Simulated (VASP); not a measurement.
Wanted: the native input for a VASP 6.6.1 run.

- Task: relaxation of cell and atoms
- Functional: PBE
- Potentials or basis: VASP PAW PBE potentials, release 64 (Tb_3, B, Os), 4f in core
- Cutoff: 600 eV
- k mesh: 6 × 6 × 4
- Occupations: gaussian, width 0.1 eV
- Spin: no spin polarisation
- Dipole correction: no
- Further INCAR settings: ALGO = Normal; EDIFF = 1e-07; IBRION = 2; EDIFFG = -0.04; NSW = 90; ISIF = 3

The structure of TbBOs lies in POSCAR:

```
TbBOs
1.0
    3.0360940861      0.0000000000      0.0000000000
    0.0000000000      3.0360940861      0.0000000000
    0.0000000000      0.0000000000      5.1270149503
Tb B Os
1 1 1
Direct
    0.5000000000      0.5000000000      0.0000000000
    0.5000000000      0.5000000000      0.5000000000
    0.0000000000      0.0000000000      0.5000000000
```

The cell was generated, and may not be a known phase.

The input as run:

INCAR

```
  PREC = Accurate
  ENCUT = 600
  EDIFF = 1E-7
  ISMEAR = 0
  SIGMA = 0.1
  LREAL = False
  LASPH = True
  NELM = 200
  ALGO = Normal
  ISIF = 3
  LWAVE = False
  LCHARG = False
  GGA = PE
  IBRION = 2
  NSW = 90
  EDIFFG = -0.04
  GGA_COMPAT = False
  NELMIN = 4
  LMAXMIX = 6
```

KPOINTS

```
regular mesh
0
Gamma
  6 6 4
```

Potentials or basis: VASP PAW PBE potentials, release 64 (Tb_3, B, Os), 4f in core.

Command:

```sh
$ cat potpaw_PBE.64/Tb_3/POTCAR potpaw_PBE.64/B/POTCAR potpaw_PBE.64/Os/POTCAR > POTCAR
$ mpirun -np 1 vasp_std > vasp.out
```

It gave:

```yaml
Relaxed_volume: 15.94 Å³/atom
Relaxed_cell: a = 3.030 Å, b = 3.030 Å, c = 5.208 Å, α = 90.00°, β = 90.00°, γ = 90.00°
Space_group_after_relaxing_to_0.1_Å: P4/mmm (No. 123)
Energy_gained_by_relaxing: 3.2 meV/atom
Ionic_steps: 6
Pressure_after_relaxing: 0.0 GPa
Band_gap_on_the_k_mesh: zero (bands 10 and 11 overlap by 2.56 eV)
```

Caveat: spin-orbit coupling is left out, which moves the levels of the heavy elements; the 4f electrons are frozen in the core, so they carry no moment and show no levels.

Run time: 44 s on 1 thread of Intel(R) Xeon(R) 6975P-C (Granite Rapids), on a shared host, peak memory 0.19 GiB.
